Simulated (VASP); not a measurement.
Input of a VASP 6.6.1 run:

Contents of POSCAR:

```
HfIn4SiO6
1.0
    5.1730859652      0.0000028297      0.0000000000
   -2.5865454332      4.4800224470      0.0000000000
    0.0000000000      0.0000000000     10.1260522130
Hf In Si O
1 4 1 6
Direct
    0.0000000000      0.0000000000      0.0000000000
    0.3333333333      0.6666666667      0.3172313364
    0.3333333333      0.6666666667      0.6827686636
    0.6666666667      0.3333333333      0.7802044136
    0.6666666667      0.3333333333      0.2197955864
    0.3333333333      0.6666666667      0.0000000000
    0.3131655100      0.3727304475      0.8966226152
    0.6272695525      0.6868344900      0.1033773848
    0.6272695525      0.9404350625      0.8966226152
    0.0595649375      0.3727304475      0.1033773848
    0.0595649375      0.6868344900      0.8966226152
    0.3131655100      0.9404350625      0.1033773848
```

Contents of INCAR.step1:

```
SYSTEM = HfIn4SiO6
PREC = Accurate
ENCUT = 520
ISMEAR = -1
SIGMA = 0.05
LREAL = .FALSE.
LASPH = .TRUE.
NELM = 60
NBANDS = 63
GGA = PE
ALGO = Normal
EDIFF = 1E-4
LWAVE = .TRUE.
LCHARG = .FALSE.
```

The input INCAR.step2:

```
SYSTEM = HfIn4SiO6
PREC = Accurate
ENCUT = 520
EDIFF = 1E-6
ISMEAR = -1
SIGMA = 0.05
LREAL = .FALSE.
LASPH = .TRUE.
NELM = 60
ALGO = Normal
ISIF = 2
LWAVE = .FALSE.
LCHARG = .TRUE.
METAGGA = R2SCAN
LMIXTAU = .TRUE.
LELF = .TRUE.
LVHAR = .TRUE.
NBANDS = 63
ISTART = 1
```

The input KPOINTS:

```
regular mesh
0
G
  4 4 2
  0 0 0
```

Potentials or basis: VASP PAW PBE potentials, release 64 (Hf_pv, In_d, Si, O).

Run with:

```sh
$ cat potpaw_PBE.64/Hf_pv/POTCAR potpaw_PBE.64/In_d/POTCAR potpaw_PBE.64/Si/POTCAR potpaw_PBE.64/O/POTCAR > POTCAR
$ cp INCAR.step1 INCAR
$ mpirun -np 1 vasp_std > vasp.out
$ cp INCAR.step2 INCAR
$ mpirun -np 1 vasp_std > vasp.out
```

Question: Estimate the pressure.

Answer: -0.3 GPa.

Question: What does it give for the band gap on the k mesh?

Answer: Zero (bands 51 and 52 overlap by 0.39 eV).

Question: Predict the largest force.

Answer: 0.188 eV/Å.

Forces on the atoms (eV/Å):
```
Hf   0.000  0.000  0.000
In   0.000  0.000  0.049
In   0.000  0.000 -0.049
In   0.000  0.000 -0.074
In   0.000  0.000  0.074
Si   0.000  0.000  0.000
O   -0.057 -0.154  0.092
O    0.105  0.126 -0.092
O    0.162  0.028  0.092
O    0.057 -0.154 -0.092
O   -0.105  0.126  0.092
O   -0.162  0.028 -0.092
```

Caveat: the PAW data sets were made with another functional, which shifts forces and pressure a little; spin-orbit coupling is left out, which moves the levels of the heavy elements.

Timing: the r2SCAN single point behind this (12 atoms in its input) took 15 min of wall time on one MPI rank of Intel Xeon Platinum 8175M (Skylake/Cascade Lake). The host was shared with other jobs.
